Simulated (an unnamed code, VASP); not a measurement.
**One calculation of HC8Cl, two programs**

Contents of INCAR:

```
SYSTEM = HC8Cl
  PREC = Accurate
  ENCUT = 520
  EDIFF = 1E-6
  ISMEAR = 0
  SIGMA = 0.1
  LREAL = .False.
  LASPH = .True.
  NELM = 120
  ALGO = Normal
  ISIF = 2
  LWAVE = .False.
  LCHARG = .True.
  LDIPOL = .True.
  IDIPOL = 3
  DIPOL = 0.5 0.5 0.256
  GGA = PE
  IVDW = 12
  LELF = .True.
  LVHAR = .True.
  LVACPOTAV = .True.
  NBANDS = 31
  GGA_COMPAT = .False.
  NELMDL = -8
```

Contents of KPOINTS:

```
regular mesh
0
Gamma
  6 6 1
  0 0 0
```

File POSCAR:

```
HC8Cl
1.0
    4.9314011751      0.0000000000      0.0000000000
   -2.4657005876      4.2707186939      0.0000000000
    0.0000000000      0.0000000000     18.0000000000
C Cl H
8 1 1
Direct
    0.1666666667      0.3333333333      0.2222222222
    0.1666666667      0.8333333333      0.2222222222
    0.6666666667      0.3333333333      0.2222222222
    0.6666666667      0.8333333333      0.2222222222
    0.3333333333      0.1666666667      0.2222222222
    0.3333333333      0.6666666667      0.2222222222
    0.8333333333      0.1666666667      0.2222222222
    0.8333333333      0.6666666667      0.2222222222
    0.0358721973      0.3333333333      0.3888888889
    0.2974611360      0.3333333333      0.3888888889
```

Input for the unnamed code:

```yaml
crystal:
  lattice:
    - [4.9314011751, 0.0, 0.0]
    - [-2.4657005876, 4.2707186939, 0.0]
    - [0.0, 0.0, 18.0]
  atoms:
    - { symbol: C, position: [0.1666666667, 0.3333333333, 0.2222222222] }
    - { symbol: C, position: [0.1666666667, 0.8333333333, 0.2222222222] }
    - { symbol: C, position: [0.6666666667, 0.3333333333, 0.2222222222] }
    - { symbol: C, position: [0.6666666667, 0.8333333333, 0.2222222222] }
    - { symbol: C, position: [0.3333333333, 0.1666666667, 0.2222222222] }
    - { symbol: C, position: [0.3333333333, 0.6666666667, 0.2222222222] }
    - { symbol: C, position: [0.8333333333, 0.1666666667, 0.2222222222] }
    - { symbol: C, position: [0.8333333333, 0.6666666667, 0.2222222222] }
    - { symbol: Cl, position: [0.0358721973, 0.3333333333, 0.3888888889] }
    - { symbol: H, position: [0.297461136, 0.3333333333, 0.3888888889] }
basis:
  ecutwfc: 420
kpoints:
  mp_grid: { grid: [6, 6, 1] }
hamiltonian:
  xc: pbe
  pseudopotentials: { kind: paw, paw: { folder: soft_1 } }
  dispersion: d3bj
scf:
  occupations: { method: gaussian, width: 0.1 }
output:
  forces: true
  eigenvalues: true
efield:
  axis: 3
  dipole_correction: true
  ramp_width: 0.04
```

Alike in both runs: task single point; functional PBE; dispersion D3(BJ); k mesh 6 × 6 × 1; occupations gaussian, width 0.1 eV; no spin polarisation.

```csv
,VASP,unnamed code
version,VASP 6.6.1,unnamed code
potentials or method,"VASP PAW PBE potentials, release 64 (C, Cl, H), cutoff 520 eV","scalar-relativistic, plane waves, PAW"
valence electrons in the cell,40,40
```

The unnamed code gave:

```
gap on the k mesh at the Fermi level (eV) : 0.02
least direct gap on the mesh (eV)         : 0.02
rms of the force components (eV/Å)        : 0.114
```

Question: What did VASP give for the same quantities?

Answer: gap on the k mesh at the Fermi level (eV): 0.02; least direct gap on the mesh (eV): 0.02; rms of the force components (eV/Å): 0.119.

Atom by atom the forces differ by 0.027 eV/Å (rms over components).

How long it took:

- unnamed code: 21 s of wall time on 1 thread of an Arm Neoverse V1, started by `dft run input.yaml --threads 1 --pin off --max-ram 3072MiB --backend cpu --events-out ev --progress --plain --runs-dir out`.

Each time is that of a single run on a shared host, so it is rough. A time includes anything else that the run computed. The unnamed code was a development build. These times show the scale of the cost.
